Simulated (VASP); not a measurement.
Runs of VASP 6.6.1 on ZnS. The structure is that of space group P6_3/mmc (No. 194), or close to it. The cells are those of the table. 

```csv
task,level,potentials or basis,cell,k mesh,cutoff (eV),smearing,grid for exact exchange (PRECFOCK),share of exact exchange,screening parameter,gap on the mesh (eV),pressure (GPa),relaxed volume (Å³/atom)
single point,PBE,"VASP PAW PBE potentials, release 64 (Zn, S)","a = 3.974, b = 3.974, c = 6.011 Å, angles 90.0, 90.0, 120.0°, 4 atoms",12 × 12 × 6,520,fermi-dirac 0.02 eV,-,-,-,(b),0.2,-
single point,r2SCAN,"VASP PAW PBE potentials, release 64 (Zn, S)","a = 3.946, b = 3.946, c = 5.880 Å, angles 90.0, 90.0, 120.0°, 4 atoms",6 × 6 × 4,520,fermi-dirac 0.02 eV,-,-,-,1.95,0.0,-
single point,LDA,"VASP PAW LDA potentials, release 64 (Zn, S)","a = 3.946, b = 3.946, c = 5.880 Å, angles 90.0, 90.0, 120.0°, 4 atoms",12 × 12 × 4,520,gaussian 0.01 eV,-,-,-,1.21,-3.8,-
single point,r2SCAN,"VASP PAW PBE potentials, release 64 (Zn, S)","a = 3.946, b = 3.946, c = 5.880 Å, angles 90.0, 90.0, 120.0°, 4 atoms",12 × 12 × 4,520,gaussian 0.01 eV,-,-,-,1.95,0.0,-
relaxation of cell and atoms,LDA,"VASP PAW LDA potentials, release 64 (Zn, S)","relaxed from a = 3.974, b = 3.974, c = 6.011 Å, angles 90.0, 90.0, 120.0°, 4 atoms",6 × 6 × 4,600,fermi-dirac 0.02 eV,-,-,-,1.06,0.0,(c)
relaxation of cell and atoms,PBEsol,"VASP PAW PBE potentials, release 64 (Zn, S)","relaxed from a = 3.974, b = 3.974, c = 6.011 Å, angles 90.0, 90.0, 120.0°, 4 atoms",6 × 6 × 4,600,fermi-dirac 0.02 eV,-,-,-,1.13,0.0,(a)
single point,HSE06,"VASP PAW PBE potentials, release 64 (Zn, S)","a = 3.970, b = 3.970, c = 5.919 Å, angles 90.0, 90.0, 120.0°, 4 atoms",6 × 6 × 4,520,fermi-dirac 0.02 eV,Normal,0.25,0.2079 1/Å,2.57,0.0,-
single point,PBE,"VASP PAW PBE potentials, release 64 (Zn, S)","a = 3.946, b = 3.946, c = 5.880 Å, angles 90.0, 90.0, 120.0°, 4 atoms",12 × 12 × 4,520,fermi-dirac 0.02 eV,-,-,-,1.44,2.2,-
single point,PBEsol,"VASP PAW PBE potentials, release 64 (Zn, S)","a = 3.946, b = 3.946, c = 5.679 Å, angles 90.0, 90.0, 120.0°, 4 atoms",6 × 6 × 4,520,fermi-dirac 0.02 eV,-,-,-,1.14,0.2,-
single point,LDA,"VASP PAW LDA potentials, release 64 (Zn, S)","a = 3.906, b = 3.906, c = 5.597 Å, angles 90.0, 90.0, 120.0°, 4 atoms",6 × 6 × 4,520,fermi-dirac 0.02 eV,-,-,-,1.07,0.3,-
```

Alike in all rows: no spin polarisation.

Task: Fill in the values left out.

Result: (a) 19.19; (b) 1.47; (c) 18.54.

Caveats: the PAW data sets were made with another functional, which shifts forces and pressure a little (at least some runs); the cell stands under tension (at least some runs).

A k mesh can miss the band edges.

Wall times with 4 atoms in the input: PBEsol single point, 18 s on one MPI rank; LDA single point (2 runs), 14 to 41 s each on one MPI rank; PBE single point (2 runs), 46 to 63 s each on one MPI rank; PBEsol cell relaxation, 1.8 min on one MPI rank; LDA cell relaxation, 2.4 min on one MPI rank; r2SCAN single point (2 runs), 84 s to 4.2 min each on one MPI rank; HSE06 single point, 44 min on 4 MPI ranks. They ran on Intel Xeon 6975P-C (Granite Rapids). Launch command of the longest: `mpirun -np 4 vasp_std > vasp.out`. The times give a sense of scale, and aren't a controlled comparison. The hosts were shared with other jobs.
